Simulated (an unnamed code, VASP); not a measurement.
**LiScBH4: VASP beside the unnamed code**

INCAR

```
SYSTEM = LiScBH4
ALGO     = Normal         ! electronic algorithm
EDIFF    = 1E-6           ! SCF threshold, eV
EDIFFG   = -0.04          ! ionic threshold
ENCUT    = 600            ! plane-wave cutoff, eV
GGA      = PE             ! functional
IBRION   = 2              ! ionic algorithm
ISIF     = 3              ! what is computed and relaxed
ISMEAR   = 0              ! smearing method
LASPH    = .True.         ! aspherical terms in the spheres
LCHARG   = .False.        ! write CHGCAR
LREAL    = .False.        ! projectors in reciprocal space
LWAVE    = .False.        ! write WAVECAR
NELM     = 80             ! most SCF steps
NSW      = 90             ! ionic steps
PREC     = Accurate       ! precision mode
SIGMA    = 0.1            ! smearing width, eV
```

Contents of KPOINTS:

```
k-points
0
Gamma
  6 6 6
  0 0 0
```

Contents of POSCAR:

```
LiScBH4
1.0
    0.0000000000      2.9532702200      2.9532702200
    2.9532702200      0.0000000000      2.9532702200
    2.9532702200      2.9532702200      0.0000000000
Li Sc B H
1 1 1 4
Direct
    0.0000000000      0.0000000000      0.0000000000
    0.2500000000      0.2500000000      0.2500000000
    0.7500000000      0.7500000000      0.7500000000
    0.8249303200      0.8249303200      0.5252090500
    0.5252090500      0.8249303200      0.8249303200
    0.8249303200      0.8249303200      0.8249303200
    0.8249303200      0.5252090500      0.8249303200
```

Input for the unnamed code:

```yaml
crystal:
  lattice:
    - [0.0, 2.95327022, 2.95327022]
    - [2.95327022, 0.0, 2.95327022]
    - [2.95327022, 2.95327022, 0.0]
  atoms:
    - { symbol: Li, position: [0.0, 0.0, 0.0] }
    - { symbol: Sc, position: [0.25, 0.25, 0.25] }
    - { symbol: B, position: [0.75, 0.75, 0.75] }
    - { symbol: H, position: [0.82493032, 0.82493032, 0.52520905] }
    - { symbol: H, position: [0.52520905, 0.82493032, 0.82493032] }
    - { symbol: H, position: [0.82493032, 0.82493032, 0.82493032] }
    - { symbol: H, position: [0.82493032, 0.52520905, 0.82493032] }
basis:
  ecutwfc: 420
kpoints:
  mp_grid: { grid: [6, 6, 6] }
hamiltonian:
  xc: pbe
scf:
  occupations: { method: gaussian, width: 0.1 }
  lower_state_search: "off"
output:
  forces: true
  stress: true
  eigenvalues: true
relax:
  adjacent_minimum: "off"
  f_tol: 0.04
  max_steps: 70
  cell: { stress_tol: 0.4 }
```

Alike in both runs: task relaxation of cell and atoms; functional PBE; k mesh 6 × 6 × 6; occupations gaussian, width 0.1 eV; no spin polarisation.

|  | VASP | unnamed code |
| --- | --- | --- |
| version | VASP 6.6.1 | unnamed code |
| potentials or method | VASP PAW PBE potentials, release 64 (Li_sv, Sc_sv, B, H), cutoff 600 eV | scalar-relativistic, plane waves, PAW |
| valence electrons in the cell | 21 | 21 |

The unnamed code gave:

| Quantity | Value |
| --- | --- |
| gap on the k mesh at the Fermi level, each at its own relaxed structure (eV) | none |
| relaxed volume (Å³/atom) | 11.70 |
| relaxed cell length with the largest relative difference (Å) | 4.874 |

**Question.** Which values does VASP return?

**Answer.** gap on the k mesh at the Fermi level, each at its own relaxed structure (eV): none; relaxed volume (Å³/atom): 11.17; relaxed cell length with the largest relative difference (Å): 4.800.

A gap of «none» marks a metal or a gap that the smearing closes.

Noted on VASP's run: the cutoff is short for stress, so the pressure is rough; the volume moved by over 15 %.

Cost of the runs:

|  | VASP | unnamed code |
| --- | --- | --- |
| wall time | not given | 19 s |
| run on | 1 core | 1 thread |
| processor | AMD EPYC 7R13 | Intel Xeon at 2.6 GHz (Ice Lake) |
| launch command | `mpirun -np 1 vasp_std > vasp.out` | `dft run input.yaml --threads 1 --pin off --max-ram 2048MiB --backend cpu --events-out ev --progress --plain --runs-dir out` |

Each time is that of a single run on a host shared with other jobs, which can slow it. The unnamed code's time covers its whole relaxation, of 10 steps. The unnamed code was a development build. These times show the scale of the cost.
